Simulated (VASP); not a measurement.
Here is a VASP 6.6.1 calculation.

INCAR

```
PREC     = Accurate       # precision mode
ENCUT    = 500            # plane-wave cutoff, eV
EDIFF    = 1E-6           # SCF threshold, eV
ISMEAR   = 0              # smearing method
SIGMA    = 0.05           # smearing width, eV
LREAL    = F              # projectors in reciprocal space
LASPH    = T              # aspherical terms in the spheres
NELM     = 200            # most SCF steps
ALGO     = Normal         # electronic algorithm
ISIF     = 2              # what is computed and relaxed
LWAVE    = F              # write WAVECAR
LCHARG   = F              # write CHGCAR
ISPIN    = 2              # spin polarisation
MAGMOM   = 2 0            # initial moments
LORBIT   = 11             # projections on sites
LMAXMIX  = 4              # l up to which the mixer works
LDAU     = T              # DFT+U
LDAUTYPE = 2            
LDAUL    = 2 -1           # shell
LDAUU    = 5 0            # U, eV
LDAUJ    = 0 0          
LDAUPRINT= 1            
GGA      = PE             # functional
NBANDS   = 19             # bands
GGA_COMPAT= F
```

KPOINTS

```
regular mesh
0
Gamma
  5 5 5
```

Contents of POSCAR:

```
TePt
1.0
    0.0000000000      3.2450425500      3.2450425500
    3.2450425500      0.0000000000      3.2450425500
    3.2450425500      3.2450425500      0.0000000000
Pt Te
1 1
Direct
    0.0000000000      0.0000000000      0.0000000000
    0.2500000000      0.2500000000      0.2500000000
```

Potentials or basis: VASP PAW PBE potentials, release 64 (Pt, Te).

Command:

```console
$ cat potpaw_PBE.64/Pt/POTCAR potpaw_PBE.64/Te/POTCAR > POTCAR
$ mpirun -np 1 vasp_std > vasp.out
```

Problem. Estimate the pressure.

Solution. -11.2 GPa.

Problem. Predict the band gap on the k mesh.

Solution. Zero (filled and empty bands overlap).

Problem. Predict the net moment.

Solution. -0.03 μB per cell.

Eigenvalues of the final occupation matrices:
| site | spin | trace | eigenvalues |
| --- | --- | --- | --- |
| site 1 d | 1 | 4.31 | 0.83 0.83 0.83 0.91 0.91 |
| site 1 d | 2 | 4.33 | 0.84 0.84 0.84 0.91 0.91 |

Caveat: the cell stands under tension; spin-orbit coupling is left out, which moves the levels of the heavy elements; the U is typed as a test and isn't derived for this compound.

Time and hardware: the PBE+U single point behind this (2 atoms in its input) took 39 s on one MPI rank of AMD EPYC (Zen 4). The host was shared with other jobs, which can slow a run.
